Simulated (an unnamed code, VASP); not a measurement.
# BeS in VASP and in the unnamed code

POSCAR

```
BeS
1.0
   -0.0219892001      2.4366600925      2.4366600925
    2.4366600925     -0.0219892001      2.4366600925
    2.4366600925      2.4366600925     -0.0219892001
Be S
1 1
Direct
   -0.0004183683     -0.0004183683     -0.0004183683
    0.2504183683      0.2504183683      0.2504183683
```

INCAR.step1

```
SYSTEM = BeS
PREC     = Accurate       ! precision mode
ENCUT    = 520            ! plane-wave cutoff, eV
EDIFF    = 1E-5           ! SCF threshold, eV
ISMEAR   = 0              ! smearing method
SIGMA    = 0.01           ! smearing width, eV
LREAL    = .FALSE.        ! projectors in reciprocal space
LASPH    = .TRUE.         ! aspherical terms in the spheres
NELM     = 100            ! most SCF steps
ALGO     = Normal         ! electronic algorithm
ISIF     = 2              ! what is computed and relaxed
LWAVE    = .TRUE.         ! write WAVECAR
LCHARG   = .FALSE.        ! write CHGCAR
NBANDS   = 11             ! bands
GGA      = PE             ! functional
```

File INCAR.step2:

```
SYSTEM = BeS
PREC     = Accurate       ! precision mode
ENCUT    = 520            ! plane-wave cutoff, eV
EDIFF    = 1E-7           ! SCF threshold, eV
ISMEAR   = 0              ! smearing method
SIGMA    = 0.01           ! smearing width, eV
LREAL    = .FALSE.        ! projectors in reciprocal space
LASPH    = .TRUE.         ! aspherical terms in the spheres
NELM     = 100            ! most SCF steps
ALGO     = Normal         ! electronic algorithm
ISIF     = 2              ! what is computed and relaxed
LWAVE    = .FALSE.        ! write WAVECAR
LCHARG   = .FALSE.        ! write CHGCAR
GGA      = PE             ! functional
LHFCALC  = .TRUE.         ! exact exchange
HFSCREEN = 0.2079         ! screening, 1/A
PRECFOCK = Normal       
NBANDS   = 11             ! bands
ISTART   = 1
```

The input KPOINTS:

```
Automatic mesh
0
G
  6 6 6
  0 0 0
```

Input for the unnamed code:

```yaml
crystal:
  lattice:
    - [-0.0219892001, 2.4366600925, 2.4366600925]
    - [2.4366600925, -0.0219892001, 2.4366600925]
    - [2.4366600925, 2.4366600925, -0.0219892001]
  atoms:
    - { symbol: Be, position: [-0.0004183683, -0.0004183683, -0.0004183683] }
    - { symbol: S, position: [0.2504183683, 0.2504183683, 0.2504183683] }
kpoints:
  mp_grid: { grid: [6, 6, 6] }
  band_path:
    path:
      - [0.0, 0.0, 0.0]
      - [-0.5, -0.5, 0.0]
      - [-0.375, -0.375, 0.25]
      - [-0.375, 0.0, 0.375]
      - [0.0, 0.0, 0.5]
      - [-0.5, -0.25, 0.25]
      - [-0.0375, 0.0, 0.0375]
      - [0.0, 0.5, 0.5]
    npoints: 1
hamiltonian:
  xc: hse06
scf:
  occupations: { method: fixed }
  n_extra_bands: 4
output:
  forces: true
  stress: true
  eigenvalues: true
```

Change from the starting cell: epitaxial_111 strain +1.0%.

Alike in both runs: task single point; functional HSE06; k mesh 6 × 6 × 6; no spin polarisation.

|  | VASP | unnamed code |
| --- | --- | --- |
| version | VASP 6.6.1 | unnamed code |
| potentials or method | VASP PAW PBE potentials, release 64 (Be, S) | plane waves, PAW |
| plane-wave cutoff (eV) | 520 | 420 |
| occupations | gaussian, width 0.01 eV | fixed |
| valence electrons in the cell | 8 | 8 |

```csv
,VASP,unnamed code,unnamed code less VASP
gap on the k mesh at the Fermi level (eV),4.05,4.06,+0.009
pressure (GPa),-2.5,-2.4,+0.13
"traceless stress, the component that is largest in VASP (GPa)",0.75,0.75,+0.001
```

The unnamed code's warnings: stress exchange threshold loose, stress scf threshold loose.

Cost of the runs:

|  | VASP | unnamed code |
| --- | --- | --- |
| wall time | not given | 19 s |
| run on | 1 core | 2 threads |
| processor | Intel Xeon Platinum 8375C (Ice Lake) | AMD EPYC 7R13 (Zen 3) |
| GPUs | none | 1 NVIDIA H100 GPU |
| launch command | `mpirun -np 1 vasp_std > vasp.out` | not recorded |

Each time is that of a single run on a host shared with other jobs, which can slow it. A time includes anything else that the run computed. The unnamed code was a development build.
